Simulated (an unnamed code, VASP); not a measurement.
MoS2 in VASP and in the unnamed code

The input INCAR:

```
ALGO = Normal
EDIFF = 1E-7
ENCUT = 520
GGA = PS
ISIF = 2
ISMEAR = 1
LASPH = T
LCHARG = T
LELF = T
LREAL = F
LVHAR = T
LWAVE = F
NBANDS = 35
NELM = 60
PREC = Accurate
SIGMA = 0.105
```

Contents of KPOINTS:

```
k-points
0
Gamma
  12 12 4
```

The input POSCAR:

```
MoS2
1.0
    3.2786616549      0.0000000000      0.0000000000
   -1.6393308275      2.8394042836      0.0000000000
    0.0000000000      0.0000000000     12.6497323971
Mo S
2 4
Direct
    0.3333333333      0.6666666667      0.2500000000
    0.6666666667      0.3333333333      0.7500000000
    0.3333333333      0.6666666667      0.6259932117
    0.6666666667      0.3333333333      0.1259932117
    0.3333333333      0.6666666667      0.8740067883
    0.6666666667      0.3333333333      0.3740067883
```

Input for the unnamed code:

```yaml
crystal:
  lattice:
    - [3.2786616549, 0.0, 0.0]
    - [-1.6393308275, 2.8394042836, 0.0]
    - [0.0, 0.0, 12.6497323971]
  atoms:
    - { symbol: Mo, position: [0.3333333333, 0.6666666667, 0.25] }
    - { symbol: Mo, position: [0.6666666667, 0.3333333333, 0.75] }
    - { symbol: S, position: [0.3333333333, 0.6666666667, 0.6259932117] }
    - { symbol: S, position: [0.6666666667, 0.3333333333, 0.1259932117] }
    - { symbol: S, position: [0.3333333333, 0.6666666667, 0.8740067883] }
    - { symbol: S, position: [0.6666666667, 0.3333333333, 0.3740067883] }
basis:
  ecutwfc: 420
kpoints:
  mp_grid: { grid: [12, 12, 4] }
hamiltonian:
  xc: pbesol
scf:
  occupations: { method: cold, width: 0.2 }
output:
  forces: true
  stress: true
  eigenvalues: true
```

Alike in both runs: task single point; functional PBEsol; k mesh 12 × 12 × 4; no spin polarisation.

|  | VASP | unnamed code |
| --- | --- | --- |
| version | VASP 6.6.1 | unnamed code |
| potentials or method | VASP PAW PBE potentials, release 64 (Mo_sv, S) | scalar-relativistic, plane waves, PAW |
| plane-wave cutoff (eV) | 520 | 420 |
| occupations | methfessel-paxton of order 1, width 0.105 eV | cold, width 0.2 eV |
| valence electrons in the cell | 52 | 52 |

```tsv
	VASP	unnamed code	unnamed code less VASP
gap on the k mesh at the Fermi level (eV)	0.73	0.71	-0.014
least direct gap on the mesh (eV)	1.39	1.38	-0.004
pressure (GPa)	-11.2	-11.2	+0.01
traceless stress, the component that is largest in VASP (GPa)	2.96	2.96	+0.003
rms of the force components (eV/Å)	0.438	0.440	+0.0016
```

VASP's potentials were made for PBE, not for PBEsol. Atom by atom the forces differ by 0.002 eV/Å (rms over components).

Cost of the runs:

- unnamed code: 5.3 s of wall time on 2 threads of an AMD EPYC 7R43 (Zen 3), started by `dft run input.yaml --threads 2 --pin off --max-ram 4096MiB --backend cpu --events-out ev --progress --plain --runs-dir out`.

Each time is that of a single run on a shared host, so it is rough. A time includes anything else that the run computed. The unnamed code was a development build. These times show the scale of the cost.
